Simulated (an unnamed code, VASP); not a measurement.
## SiTeS: VASP beside the unnamed code

```
Si S Te
1.0
     3.53927    0.00000    0.00000
    -1.76963    3.06509    0.00000
     0.00000    0.00000   29.44393
Si S Te
1 1 1
Direct
  0.00000 0.00000 0.31067
  0.33333 0.66667 0.35314
  0.66667 0.33333 0.25319
```

Alike in both runs: task single point; functional HSE06; k mesh 6 × 6 × 1; occupations fermi-dirac, width 0.02 eV; no spin polarisation.

|  | VASP | unnamed code |
| --- | --- | --- |
| version | VASP 6.6.1 | unnamed code |
| potentials or method | VASP PAW PBE potentials, release 64 (Si, S, Te) | plane waves, PAW |
| plane-wave cutoff (eV) | 400 | 420 |
| valence electrons in the cell | 16 | 26 |

|  | VASP | unnamed code | unnamed code less VASP |
| --- | --- | --- | --- |
| rms of the force components (eV/Å) | 0.103 | 0.091 | -0.0123 |

Atom by atom the forces differ by 0.015 eV/Å (rms over components). With one functional, cell and mesh, what is left measures potentials, basis and numerics. VASP's potentials hold 16 valence electrons a cell and the unnamed code's 26, so a difference there can come from the potentials and not from the codes. The unnamed code's warnings: filled band counts differ across k points, stress exchange threshold loose, stress scf threshold loose.

Spin-orbit coupling is off throughout.

Time and hardware:

|  | VASP | unnamed code |
| --- | --- | --- |
| wall time | not given | 52 s |
| run on | 1 core | 4 threads |
| processor | virtual AMD Turin | Intel Xeon Platinum 8488C (Sapphire Rapids) |
| launch command | `mpirun -np 1 vasp_std > vasp.out` | `dft run input.yaml --threads 4 --pin off --max-ram 5529MiB --backend cpu --events-out ev --progress --plain --runs-dir out` |

Each time is that of a single run on a shared host, so it is rough. A time includes anything else that the run computed. The unnamed code was a development build.
